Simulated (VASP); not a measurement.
# Hf3ZrTe8 (P2/m) in VASP: single point with PBE

Aim: the single point of Hf3ZrTe8 with PBE.

Everything below comes from runs of VASP 6.6.1. Logs are shortened: lines on timing, memory, paths and dates and some standing lists are left out, and cuts for length are marked.

## Step 1: The cell of the first run

The structure is monoclinic, space group P2/m (No. 10). Conventional cell: a = 6.891 Å, b = 7.953 Å, c = 7.171 Å, α = 90.00°, β = 90.01°, γ = 90.00°. Within 3.8 Å of Zr (site symmetry 2/m) lie 6 Te at 2.92 Å. Hf (site symmetry 2/m) has 6 Te at 2.90 Å within 3.8 Å. Hf (site symmetry 2) has 6 Te at 2.90 Å within 3.8 Å. Within 3.8 Å of Te (site symmetry 1) lie 2 Hf at 2.90 Å and 1 Zr at 2.92 Å. Within 3.8 Å of Te (site symmetry m) lie 2 Hf at 2.90 Å and 1 Zr at 2.92 Å. Within 3.8 Å of Te (site symmetry m) lie 3 Hf at 2.90 Å.

## Step 2: Single point, PBE

The input, INCAR:

```
SYSTEM = Hf3ZrTe8
ALGO = Normal
EDIFF = 1E-6
ENCUT = 500
GGA = PE
GGA_COMPAT = .FALSE.
ISIF = 2
ISMEAR = 0
LASPH = .TRUE.
LCHARG = .FALSE.
LREAL = .FALSE.
LWAVE = .FALSE.
NBANDS = 57
NELM = 120
PREC = Accurate
SIGMA = 0.1
```

The input, KPOINTS:

```
k-points
0
G
  4 2 4
  0 0 0
```

The input, POSCAR:

```
Hf3ZrTe8
1.0
    6.8905005000      0.0000000000      0.0000000000
    0.0000000000      7.9532401000      0.0000000000
   -0.0014600000      0.0000000000      7.1708660000
Zr Hf Te
1 3 8
Direct
    0.0000000000      0.5000000000      0.0000000000
    0.0000000000      0.0000000000      0.0000000000
    0.5000000000      0.2504320000      0.0000000000
    0.5000000000      0.7495680000      0.0000000000
    0.8322070000      0.2484820000      0.2482240000
    0.3354570000      0.5000000000      0.2484310000
    0.8322070000      0.7515180000      0.2482240000
    0.3330780000      0.0000000000      0.2469000000
    0.1677930000      0.2484820000      0.7517760000
    0.6645430000      0.5000000000      0.7515690000
    0.1677930000      0.7515180000      0.7517760000
    0.6669220000      0.0000000000      0.7531000000
```

Potentials or basis: VASP PAW PBE potentials, release 64 (Zr_sv, Hf_pv, Te).

Command:

```sh
> cat potpaw_PBE.64/Zr_sv/POTCAR potpaw_PBE.64/Hf_pv/POTCAR potpaw_PBE.64/Te/POTCAR > POTCAR
> mpirun -np 1 vasp_std > vasp.out
```

OUTCAR:

```text
SYSTEM = Hf3ZrTe8
   EDIFF = 1E-6
   ENCUT = 500
   GGA = PE
   ISIF = 2
   ISMEAR = 0
   LASPH = .TRUE.
   LREAL = .FALSE.
   NELM = 120
   PREC = Accurate

 ion  position               nearest neighbor table
   1  0.000  0.500  0.000-   5 2.92   7 2.92   9 2.92  11 2.92  10 2.92   6 2.92
   2  0.000  0.000  0.000-   8 2.90  12 2.90   5 2.90   9 2.90  11 2.90   7 2.90
   3  0.500  0.250  0.000-   6 2.90  10 2.90   9 2.90   5 2.90   8 2.90  12 2.90
   4  0.500  0.750  0.000-   6 2.90  10 2.90   7 2.90  11 2.90   8 2.90  12 2.90
   5  0.832  0.248  0.248-   3 2.90   2 2.90   1 2.92
   6  0.335  0.500  0.248-   3 2.90   4 2.90   1 2.92
   7  0.832  0.752  0.248-   4 2.90   2 2.90   1 2.92
   8  0.333  0.000  0.247-   2 2.90   3 2.90   4 2.90
   9  0.168  0.248  0.752-   3 2.90   2 2.90   1 2.92
  10  0.665  0.500  0.752-   3 2.90   4 2.90   1 2.92
  11  0.168  0.752  0.752-   4 2.90   2 2.90   1 2.92
  12  0.667  0.000  0.753-   2 2.90   3 2.90   4 2.90

  LATTYP: Found a simple monoclinic cell.
 ALAT       =     6.8905005000
 B/A-ratio  =     1.1542325699
 C/A-ratio  =     1.0406887205
 COS(beta)  =    -0.0002036016

  Lattice vectors:

 A1 = (   6.8905005000,   0.0000000000,   0.0000000000)
 A2 = (   0.0000000000,   7.9532401000,   0.0000000000)
 A3 = (  -0.0014600000,   0.0000000000,   7.1708660000)

Analysis of symmetry for initial positions (statically):
=====================================================================
 Subroutine PRICEL returns:
 Original cell was already a primitive cell.

 Routine SETGRP: Setting up the symmetry group for a
 simple monoclinic supercell.

 Subroutine GETGRP returns: Found  4 space group operations
 (whereof  4 operations were pure point group operations)
 out of a pool of  4 trial point group operations.

The static configuration has the point symmetry C_2h.

Analysis of symmetry for dynamics (positions and initial velocities):
=====================================================================
 Subroutine PRICEL returns:
 Original cell was already a primitive cell.

 Routine SETGRP: Setting up the symmetry group for a
 simple monoclinic supercell.

 Subroutine GETGRP returns: Found  4 space group operations
 (whereof  4 operations were pure point group operations)
 out of a pool of  4 trial point group operations.

The dynamic configuration has the point symmetry C_2h.

 Subroutine INISYM returns: Found  4 space group operations
[... 122 lines left out ...]
   PSTRESS=    0.0 pullay stress
   NELECT =      90.0000    total number of electrons
   NUPDOWN=      -1.0000    fix difference up-down
   EMIN   =  10.00;   EMAX   =-10.00  energy-range for DOS
   EFERMI =   0.00;   METHOD = LEGACY
   ISMEAR =     0;   SIGMA  =   0.10  broadening in eV -4-tet -1-fermi 0-gaus
   EFERMI_NEDOS =   21; number of points for ismear=-14 and -15
   IALGO  =     38    algorithm
   IMIX   =      4    mixing-type and parameters
     AMIX     =   0.40;   BMIX     =  1.00
     AMIX_MAG =   1.60;   BMIX_MAG =  1.00
  volume/ion in A,a.u.               =      32.75       220.99
  Fermi-wavevector in a.u.,A,eV,Ry     =   1.001614  1.892775 13.649768  1.003230
  Thomas-Fermi vector in A             =   2.134047
   LORBIT       =      0    0 simple, 1 ext, 2 COOP (PROOUT), +10 PAW based schemes
   GGA     = PE    functional components
   LHFCALC =     F    Hartree Fock is set to
   AEXX    =    0.0000 exact exchange contribution
   IVDW    =     0    specifies the selected vdW correction
   LEPSILON=     F    determine dielectric tensor
   LRPA    =     F    only Hartree local field effects (RPA)
 non-spin polarized calculation
 Gauss-broadening in eV      SIGMA  =   0.10
  energy-cutoff  :      500.00
  volume of cell :      392.98
 maximum number of plane-waves:     10000
   NGX = 25   NGY = 29   NGZ = 27

 number of electron      89.9999998 magnetization

 Free energy of the ion-electron system (eV)
  ---------------------------------------------------
  ext. energy  EPLUGINS =         0.00000000
  ---------------------------------------------------
  free energy    TOTEN  =       -73.42410236 eV

  energy without entropy =      -73.40203157  energy(sigma->0) =      -73.41306696

 E-fermi :   4.8882     XC(G=0):  -9.1006

 val. band max:        4.8854218847   @ k =  -0.2500   0.0000   0.2500
 cond. band min:       4.8932065608   @ k =   0.0000   0.0000   0.2500
 fundamental gap:      0.0077846760
 Fermi energy:         4.8882306479

 k-point     1 :       0.0000    0.0000    0.0000
  band No.  band energies     occupation
      1     -44.8472      2.00000
      2     -26.7601      2.00000
      3     -26.7477      2.00000
      4     -26.7364      2.00000
      5     -26.7157      2.00000
      6     -26.7124      2.00000
[... 1189 lines left out ...]
     56       7.4137      0.00000
     57       7.4305      0.00000

------------------------ aborting loop because EDIFF is reached ----------------------------------------

  FORCE on cell =-STRESS in cart. coord.  units (eV):
  Direction    XX          YY          ZZ          XY          YZ          ZX
  --------------------------------------------------------------------------------------
  -------------------------------------------------------------------------------------
  Total       -2.0409581      0.3570191      0.2774580      0.0000000      0.0000000     -0.2885822
  in kB       -8.3210514      1.4555784      1.1312051      0.0000000      0.0000000     -1.1765587
  external PRESSURE =      -1.9114226 kB  Pullay stress =       0.0000000 kB

 VOLUME and BASIS-vectors are now :
 -----------------------------------------------------------------------------
  energy-cutoff  :      500.00
  volume of cell :      392.98
      direct lattice vectors                 reciprocal lattice vectors
     6.890500500  0.000000000  0.000000000     0.145127339  0.000000000  0.000029548
     0.000000000  7.953240100  0.000000000     0.000000000  0.125734919  0.000000000
    -0.001460000  0.000000000  7.170866000     0.000000000  0.000000000  0.139453171

 POSITION                                       TOTAL-FORCE (eV/Angst)
 -----------------------------------------------------------------------------------
      0.00000      3.97662      0.00000         0.000000      0.000000      0.000000
      0.00000      0.00000      0.00000         0.000000      0.000000      0.000000
      3.44525      1.99175      0.00000         0.000000      0.007674      0.000000
      3.44525      5.96149      0.00000         0.000000     -0.007674      0.000000
      5.73396      1.97624      1.77998        -0.032875     -0.023426      0.018419
      2.31110      3.97662      1.78147         0.004549      0.000000      0.017404
      5.73396      5.97700      1.77998        -0.032875      0.023426      0.018419
      2.29471      0.00000      1.77049        -0.014544      0.000000      0.003022
      1.15508      1.97624      5.39088         0.032875     -0.023426     -0.018419
      4.57794      3.97662      5.38940        -0.004549      0.000000     -0.017404
      1.15508      5.97700      5.39088         0.032875      0.023426     -0.018419
      4.59433      0.00000      5.40038         0.014544      0.000000     -0.003022
 -----------------------------------------------------------------------------------
    total drift:                                0.000000      0.000000     -0.000000

  FREE ENERGIE OF THE ION-ELECTRON SYSTEM (eV)
  ---------------------------------------------------
  free  energy   TOTEN  =       -73.4241023561 eV

  energy  without entropy=      -73.4020315655  energy(sigma->0) =      -73.41306696
```

Run time: 12 min. Hardware: 1 thread of Oxide Virtual Turin-like, shared host; peak memory 0.6 GiB.

What came out:

| Property | Result |
| --- | --- |
| Free energy | -73.4241 eV |
| Pressure | -0.2 GPa |
| Largest force | 0.044 eV/Å |
| Band gap on the k mesh | zero (bands 45 and 46 overlap by 0.50 eV) |

Forces on the atoms (eV/Å):
```
Zr   0.000  0.000  0.000
Hf   0.000  0.000  0.000
Hf   0.000  0.008  0.000
Hf   0.000 -0.008  0.000
Te  -0.033 -0.023  0.018
Te   0.005  0.000  0.017
Te  -0.033  0.023  0.018
Te  -0.015  0.000  0.003
Te   0.033 -0.023 -0.018
Te  -0.005  0.000 -0.017
Te   0.033  0.023 -0.018
Te   0.015  0.000 -0.003
```

Levels at points of the mesh, in eV from the Fermi level:
| k point | band 43 | band 44 | band 45 | band 46 | band 47 | band 48 |
| --- | --- | --- | --- | --- | --- | --- |
| (0.00, 0.00, 0.00) | -0.35 | 0.07 | 0.37 | 0.37 | 0.73 | 0.85 |
| (0.50, 0.00, 0.00) | -0.84 | -0.83 | -0.80 | 0.06 | 0.10 | 0.33 |
| (0.00, 0.50, 0.00) | -1.16 | -0.51 | -0.48 | 0.68 | 0.84 | 1.32 |
| (0.50, 0.50, 0.00) | -1.20 | -1.18 | -1.14 | 0.70 | 0.72 | 0.86 |
| (0.00, 0.00, 0.50) | -0.94 | -0.13 | 0.26 | 0.26 | 0.83 | 0.83 |
| (0.50, 0.00, 0.50) | -0.93 | -0.85 | -0.80 | -0.13 | -0.12 | 0.35 |
| (0.00, 0.50, 0.50) | -1.36 | -1.08 | -1.06 | 0.91 | 1.08 | 1.08 |
| (0.50, 0.50, 0.50) | -1.45 | -1.45 | -1.35 | 0.65 | 0.75 | 0.85 |

Caveat: the k points lie up to 0.40 Å⁻¹ apart, too coarse for converged energies and pressures of a metal; spin-orbit coupling is left out, which moves the levels of the heavy elements; this functional lacks dispersion, which binds layers or chains, so the pressure and a relaxed spacing across them are unreliable.
